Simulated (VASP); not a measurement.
# WS2 in VASP: further runs

Runs on WS2. Level: PBE. Tasks: single point, relaxation of the atoms.

Program: VASP 6.6.1. These are calculated values, not measurements. Logs are shortened: lines on timing, memory, paths and dates and some standing lists are left out, and cuts for length are marked.

**1. The cell of the first run**

The cell holds a slab with vacuum, 6 atoms: a = 3.189 Å, b = 3.189 Å, c = 35.093 Å, α = 90.00°, β = 90.00°, γ = 120.00°.

**2. Single point, PBE**

Contents of INCAR:

```
SYSTEM = WS2
PREC     = Accurate       ! precision mode
ENCUT    = 520            ! plane-wave cutoff, eV
EDIFF    = 1E-6           ! SCF threshold, eV
ISMEAR   = 0              ! smearing method
SIGMA    = 0.05           ! smearing width, eV
LREAL    = .FALSE.        ! projectors in reciprocal space
LASPH    = .TRUE.         ! aspherical terms in the spheres
NELM     = 60             ! most SCF steps
ALGO     = Normal         ! electronic algorithm
ISIF     = 2              ! what is computed and relaxed
LWAVE    = .FALSE.        ! write WAVECAR
LCHARG   = .FALSE.        ! write CHGCAR
LDIPOL   = .TRUE.       
IDIPOL   = 3            
DIPOL    = 0.5 0.5 0.500
GGA      = PE             ! functional
NBANDS   = 35             ! bands
```

Contents of KPOINTS:

```
regular mesh
0
G
  9 9 1
  0 0 0
```

Contents of POSCAR:

```
WS2
1.0
    3.1885197258      0.0000000000      0.0000000000
   -1.5942598629      2.7613390830      0.0000000000
    0.0000000000      0.0000000000     35.0925211250
S W
4 2
Direct
    0.6666666667      0.3333333333      0.2137207519
    0.6666666667      0.3333333333      0.3032512860
    0.6666666667      0.3333333333      0.6967487140
    0.6666666667      0.3333333333      0.7862792481
    0.3333333333      0.6666666667      0.2584860189
    0.3333333333      0.6666666667      0.7415139811
```

Potentials or basis: VASP PAW PBE potentials, release 64 (S, W_sv).

Started as:

```
$ cat potpaw_PBE.64/S/POTCAR potpaw_PBE.64/W_sv/POTCAR > POTCAR
$ mpirun -np 1 vasp_std > vasp.out
```

OUTCAR:

```text
SYSTEM = WS2
   PREC = Accurate
   ENCUT = 520
   EDIFF = 1E-6
   ISMEAR = 0
   LREAL = .FALSE.
   LASPH = .TRUE.
   NELM = 60
   ISIF = 2
   GGA = PE

 ion  position               nearest neighbor table
   1  0.667  0.333  0.214-   5 2.42   5 2.42   5 2.42
   2  0.667  0.333  0.303-   5 2.42   5 2.42   5 2.42
   3  0.667  0.333  0.697-   6 2.42   6 2.42   6 2.42
   4  0.667  0.333  0.786-   6 2.42   6 2.42   6 2.42
   5  0.333  0.667  0.258-   1 2.42   1 2.42   1 2.42   2 2.42   2 2.42   2 2.42
   6  0.333  0.667  0.742-   4 2.42   4 2.42   4 2.42   3 2.42   3 2.42   3 2.42

  LATTYP: Found a hexagonal cell.
 ALAT       =     3.1885197258
 C/A-ratio  =    11.0058974517

  Lattice vectors:

 A1 = (   3.1885197258,   0.0000000000,   0.0000000000)
 A2 = (  -1.5942598629,   2.7613390830,   0.0000000000)
 A3 = (   0.0000000000,   0.0000000000,  35.0925211250)

Analysis of symmetry for initial positions (statically):
=====================================================================
 Subroutine PRICEL returns:
 Original cell was already a primitive cell.

 Routine SETGRP: Setting up the symmetry group for a
 hexagonal supercell.

 Subroutine GETGRP returns: Found 12 space group operations
 (whereof 12 operations were pure point group operations)
 out of a pool of 24 trial point group operations.

The static configuration has the point symmetry D_3h.

Analysis of symmetry for dynamics (positions and initial velocities):
=====================================================================
 Subroutine PRICEL returns:
 Original cell was already a primitive cell.

 Routine SETGRP: Setting up the symmetry group for a
 hexagonal supercell.

 Subroutine GETGRP returns: Found 12 space group operations
 (whereof 12 operations were pure point group operations)
 out of a pool of 24 trial point group operations.

The dynamic configuration has the point symmetry D_3h.

 Subroutine INISYM returns: Found 12 space group operations
 (whereof 12 operations are pure point group operations),
 and found     1 'primitive' translations

----------------------------------------------------------------------------------------

                                     Primitive cell

  volume of cell :     308.9751

  direct lattice vectors                    reciprocal lattice vectors
     3.188519726  0.000000000  0.000000000     0.313625157  0.181071569  0.000000000
    -1.594259863  2.761339083  0.000000000     0.000000000  0.362143138  0.000000000
     0.000000000  0.000000000 35.092521125     0.000000000  0.000000000  0.028496100

  length of vectors
     3.188519726  3.188519726 35.092521125     0.362143138  0.362143138  0.028496100

  position of ions in fractional coordinates (direct lattice)
     0.666666667  0.333333333  0.213720752
     0.666666667  0.333333333  0.303251286
     0.666666667  0.333333333  0.696748714
     0.666666667  0.333333333  0.786279248
     0.333333333  0.666666667  0.258486019
     0.333333333  0.666666667  0.741513981

  ion indices of the primitive-cell ions
   primitive index   ion index
                 1           1
                 2           2
                 3           3
                 4           4
                 5           5
                 6           6

----------------------------------------------------------------------------------------

 KPOINTS: regular mesh

Automatic generation of k-mesh.
 Grid dimensions read from file:
 generate k-points for:    9    9    1

 Generating k-lattice:

  Cartesian coordinates                     Fractional coordinates (reciprocal lattice)
     0.034847240  0.020119063  0.000000000     0.111111111  0.000000000  0.000000000
     0.000000000  0.040238126  0.000000000     0.000000000  0.111111111  0.000000000
     0.000000000  0.000000000  0.028496100     0.000000000  0.000000000  1.000000000

  Length of vectors
     0.040238126  0.040238126  0.028496100

  Shift w.r.t. Gamma in fractional coordinates (k-lattice)
     0.000000000  0.000000000  0.000000000

 Subroutine IBZKPT returns following result:
 ===========================================

 Found     12 irreducible k-points:

 Following reciprocal coordinates:
            Coordinates               Weight
  0.000000  0.000000  0.000000      1.000000
  0.111111 -0.000000  0.000000      6.000000
  0.222222  0.000000  0.000000      6.000000
  0.333333 -0.000000  0.000000      6.000000
  0.444444  0.000000  0.000000      6.000000
  0.111111  0.111111  0.000000      6.000000
  0.222222  0.111111  0.000000     12.000000
  0.333333  0.111111  0.000000     12.000000
  0.444444  0.111111  0.000000      6.000000
  0.222222  0.222222  0.000000      6.000000
  0.333333  0.222222  0.000000     12.000000
  0.333333  0.333333  0.000000      2.000000
   k-points           NKPTS =     12   k-points in BZ     NKDIM =     12   number of bands    NBANDS=     35
   number of dos      NEDOS =    301   number of ions     NIONS =      6
   total plane-waves  NPLWV = 155520
   dimension x,y,z NGX =    24 NGY =   24 NGZ =  270
   dimension x,y,z NGXF=    48 NGYF=   48 NGZF=  540
   ions per type =               4   2
   NGX,Y,Z   is equivalent  to a cutoff of  12.51, 12.51, 12.79 a.u.
   NGXF,Y,Z  is equivalent  to a cutoff of  25.03, 25.03, 25.58 a.u.
 SYSTEM =  WS2
   PREC   = accura    normal or accurate (medium, high low for compatibility)
   ISTART =      0    job   : 0-new  1-cont  2-samecut
   ICHARG =      2    charge: 1-file 2-atom 10-const
   ISPIN  =      1    spin polarized calculation?
   LNONCOLLINEAR =      F non collinear calculations
   LSORBIT =      F    spin-orbit coupling
   LASPH  =      T    aspherical Exc in radial PAW
   ENCUT  =  520.0 eV  38.22 Ry    6.18 a.u.   5.93  5.93 65.25*2*pi/ulx,y,z
   NELM   =     60;   NELMIN=  2; NELMDL= -5     # of ELM steps
   EDIFF  = 0.1E-05   stopping-criterion for ELM
   LREAL  =      F    real-space projection
   EDIFFG = 0.1E-04   stopping-criterion for IOM
   NSW    =      0    number of steps for IOM
   IBRION =     -1    ionic relax: 0-MD 1-quasi-New 2-CG
   NFREE  =      0    steps in history (QN), initial steepest desc. (CG)
   ISIF   =      2    stress and relaxation
   ISYM   =      2    0-nonsym 1-usesym 2-fastsym
   POTIM  = 0.5000    time-step for ionic-motion
   TEBEG  =    0.0;   TEEND  =   0.0 temperature during run
   PSTRESS=    0.0 pullay stress
   NELECT =      52.0000    total number of electrons
   NUPDOWN=      -1.0000    fix difference up-down
   EMIN   =  10.00;   EMAX   =-10.00  energy-range for DOS
   EFERMI =   0.00;   METHOD = LEGACY
   ISMEAR =     0;   SIGMA  =   0.05  broadening in eV -4-tet -1-fermi 0-gaus
   EFERMI_NEDOS =   21; number of points for ismear=-14 and -15
   IALGO  =     38    algorithm
   IMIX   =      4    mixing-type and parameters
     AMIX     =   0.40;   BMIX     =  1.00
     AMIX_MAG =   1.60;   BMIX_MAG =  1.00
  volume/ion in A,a.u.               =      51.50       347.51
  Fermi-wavevector in a.u.,A,eV,Ry     =   0.903861  1.708049 11.115471  0.816964
  Thomas-Fermi vector in A             =   2.027238
   LORBIT       =      0    0 simple, 1 ext, 2 COOP (PROOUT), +10 PAW based schemes
   GGA     = PE    functional components
   LHFCALC =     F    Hartree Fock is set to
   AEXX    =    0.0000 exact exchange contribution
   IVDW    =     0    specifies the selected vdW correction
   LEPSILON=     F    determine dielectric tensor
   LRPA    =     F    only Hartree local field effects (RPA)
 non-spin polarized calculation
 Gauss-broadening in eV      SIGMA  =   0.05
  energy-cutoff  :      520.00
  volume of cell :      308.98
 maximum number of plane-waves:      8370
 NGX is ok and might be reduce to    24
   NGX = 11   NGY = 11   NGZ =131

 dipolmoment           0.000000      0.000000     -0.000000 electrons x Angstroem

 number of electron      51.9999998 magnetization

 dipolmoment           0.000000      0.000000      0.000000 electrons x Angstroem

 Free energy of the ion-electron system (eV)
  ---------------------------------------------------
  ext. energy  EPLUGINS =         0.00000000
  ---------------------------------------------------
  free energy    TOTEN  =       -47.34902603 eV

  energy without entropy =      -47.34902603  energy(sigma->0) =      -47.34902603

 E-fermi :  -1.0649     XC(G=0):  -4.3900

 val. band max:       -1.3681645699   @ k =   0.3333   0.3333   0.0000
 cond. band min:       0.4402084401   @ k =   0.3333   0.3333   0.0000
 fundamental gap:      1.8083730100
 Fermi energy:        -1.0649448247

 k-point     1 :       0.0000    0.0000    0.0000
  band No.  band energies     occupation
      1     -75.4123      2.00000
      2     -75.4123      2.00000
      3     -39.6399      2.00000
      4     -39.6399      2.00000
      5     -39.4964      2.00000
      6     -39.4964      2.00000
[... 27 lines left out ...]
     34       1.6488      0.00000
     35       3.5658      0.00000

 k-point     2 :       0.1111   -0.0000    0.0000
  band No.  band energies     occupation
      1     -75.4104      2.00000
      2     -75.4104      2.00000
      3     -39.6330      2.00000
      4     -39.6330      2.00000
      5     -39.5351      2.00000
      6     -39.5351      2.00000
[... 27 lines left out ...]
     34       1.8555      0.00000
     35       4.0102      0.00000

 k-point     3 :       0.2222    0.0000    0.0000
  band No.  band energies     occupation
      1     -75.4056      2.00000
      2     -75.4056      2.00000
      3     -39.6320      2.00000
      4     -39.6320      2.00000
      5     -39.6154      2.00000
      6     -39.6154      2.00000
[... 27 lines left out ...]
     34       2.5438      0.00000
     35       4.7172      0.00000
[... 267 lines left out ...]
 k-point    11 :       0.3333    0.2222    0.0000
  band No.  band energies     occupation
      1     -75.3950      2.00000
      2     -75.3950      2.00000
      3     -39.7714      2.00000
      4     -39.7714      2.00000
      5     -39.6491      2.00000
      6     -39.6491      2.00000
[... 27 lines left out ...]
     34       3.7452      0.00000
     35       4.9241      0.00000

 k-point    12 :       0.3333    0.3333    0.0000
  band No.  band energies     occupation
      1     -75.3941      2.00000
      2     -75.3941      2.00000
      3     -39.7379      2.00000
      4     -39.7379      2.00000
      5     -39.7062      2.00000
      6     -39.7062      2.00000
[... 27 lines left out ...]
     34       4.1282      0.00000
     35       5.2616      0.00000

------------------------ aborting loop because EDIFF is reached ----------------------------------------

 vacuum level on the upper side and lower side of the slab       (xc-potential included)        -0.197        -0.197

  FORCE on cell =-STRESS in cart. coord.  units (eV):
  Direction    XX          YY          ZZ          XY          YZ          ZX
  --------------------------------------------------------------------------------------
  -------------------------------------------------------------------------------------
  Total       -0.0948397     -0.0948397     -0.0499282     -0.0000000     -0.0000000     -0.0000000
  in kB       -0.4917875     -0.4917875     -0.2589009     -0.0000000     -0.0000000     -0.0000000
  external PRESSURE =      -0.4141586 kB  Pullay stress =       0.0000000 kB

 VOLUME and BASIS-vectors are now :
 -----------------------------------------------------------------------------
  energy-cutoff  :      520.00
  volume of cell :      308.98
      direct lattice vectors                 reciprocal lattice vectors
     3.188519726  0.000000000  0.000000000     0.313625157  0.181071569  0.000000000
    -1.594259863  2.761339083  0.000000000     0.000000000  0.362143138  0.000000000
     0.000000000  0.000000000 35.092521125     0.000000000  0.000000000  0.028496100

 POSITION                                       TOTAL-FORCE (eV/Angst)
 -----------------------------------------------------------------------------------
      1.59426      0.92045      7.50000        -0.000000     -0.000000     -0.001240
      1.59426      0.92045     10.64185        -0.000000     -0.000000      0.001231
      1.59426      0.92045     24.45067        -0.000000     -0.000000     -0.001231
      1.59426      0.92045     27.59252        -0.000000     -0.000000      0.001240
     -0.00000      1.84089      9.07093         0.000000     -0.000000      0.000244
     -0.00000      1.84089     26.02160         0.000000      0.000000     -0.000244
 -----------------------------------------------------------------------------------
    total drift:                                0.000000     -0.000000     -0.000000

  FREE ENERGIE OF THE ION-ELECTRON SYSTEM (eV)
  ---------------------------------------------------
  free  energy   TOTEN  =       -47.3490260291 eV

  energy  without entropy=      -47.3490260291  energy(sigma->0) =      -47.34902603

 vacuum level on the upper side and lower side of the slab         4.172         4.172
```

Wall time 2.8 min (1 thread of Intel Xeon Platinum 8259CL at 2.50GHz (Skylake/Cascade Lake), shared host); peak memory 0.45 GiB.

What came out:

* Free energy: -47.3490 eV
* Band gap on the k mesh: 1.81 eV, direct

Levels at points of the mesh, in eV from the valence-band top:
| k point | band 22 | band 23 | band 24 | band 25 | band 26 | band 27 | band 28 | band 29 | band 30 | band 31 |
| --- | --- | --- | --- | --- | --- | --- | --- | --- | --- | --- |
| (0.00, 0.00, 0.00) | -1.62 | -1.62 | -1.62 | -0.04 | -0.04 | 2.87 | 2.87 | 2.87 | 2.87 | 3.02 |

Caveat: spin-orbit coupling is left out, which moves the levels of the heavy elements.

**3. Single point, PBE**

Contents of INCAR:

```
  PREC = Accurate
  ENCUT = 520
  EDIFF = 1E-6
  ISMEAR = 0
  SIGMA = 0.05
  LREAL = False
  LASPH = True
  NELM = 80
  ALGO = Normal
  ISIF = 2
  LWAVE = False
  LCHARG = False
  LDIPOL = True
  IDIPOL = 3
  DIPOL = 0.5 0.5 0.500
  GGA = PE
  NBANDS = 35
```

Contents of KPOINTS:

```
Automatic mesh
0
Gamma
  9 9 1
```

POSCAR is that of step 2.

Potentials or basis: VASP PAW PBE potentials, release 64 (S, W_sv).

Started as:

```
$ cat potpaw_PBE.64/S/POTCAR potpaw_PBE.64/W_sv/POTCAR > POTCAR
$ mpirun -np 1 vasp_std > vasp.out
```

It took 2.8 min on 1 thread of Intel Xeon Platinum 8259CL at 2.50GHz (Skylake/Cascade Lake), shared host; peak memory 0.44 GiB.

It converged, with:

```yaml
Free_energy: -47.3490 eV
Band_gap_on_the_k_mesh: 1.81 eV, direct
```

Levels at points of the mesh, in eV from the valence-band top:
```tsv
k point	band 23	band 24	band 25	band 26	band 27	band 28	band 29	band 30
(0.00, 0.00, 0.00)	-1.62	-1.62	-0.04	-0.04	2.87	2.87	2.87	2.87
```

Caveat: spin-orbit coupling is left out, which moves the levels of the heavy elements.

**4. Relaxation of the atoms, PBE**

Contents of INCAR:

```
SYSTEM = WS2
ALGO = Normal
DIPOL = 0.5 0.5 0.500
EDIFF = 1E-7
EDIFFG = -0.02
ENCUT = 520
GGA = PE
IBRION = 2
IDIPOL = 3
ISIF = 2
ISMEAR = 0
LASPH = .TRUE.
LCHARG = .FALSE.
LDIPOL = .TRUE.
LREAL = .FALSE.
LWAVE = .FALSE.
NELM = 60
NSW = 80
PREC = Accurate
SIGMA = 0.05
```

Contents of KPOINTS:

```
k-points
0
G
  9 9 1
  0 0 0
```

POSCAR is that of step 3.

Started as:

```
$ cat potpaw_PBE.64/S/POTCAR potpaw_PBE.64/W_sv/POTCAR > POTCAR
$ mpirun -np 1 vasp_std > vasp.out
```

Wall time 5.1 min (1 thread of Oxide Virtual Turin-like, shared host); peak memory 0.38 GiB.

The run converged. Its results:

```yaml
Free_energy: -47.3490 eV
Band_gap_on_the_k_mesh: 1.81 eV, direct
```

Final structure:
```xyz
6
Lattice="3.1885 0.0000 0.0000 -1.5943 2.7613 0.0000 0.0000 0.0000 35.0925" Properties=species:S:1:pos:R:3 pbc="T T T"
S     1.5943    0.9204    7.5000
S     1.5943    0.9204   10.6419
S     1.5943    0.9204   24.4507
S     1.5943    0.9204   27.5925
W     0.0000    1.8409    9.0709
W     0.0000    1.8409   26.0216
```

Levels at points of the mesh, in eV from the valence-band top:
| k point | band 23 | band 24 | band 25 | band 26 | band 27 | band 28 | band 29 | band 30 |
| --- | --- | --- | --- | --- | --- | --- | --- | --- |
| (0.00, 0.00, 0.00) | -1.62 | -1.62 | -0.04 | -0.04 | 2.87 | 2.87 | 2.87 | 2.88 |

Caveat: the relaxation stopped at its first step, so nothing moved; spin-orbit coupling is left out, which moves the levels of the heavy elements.
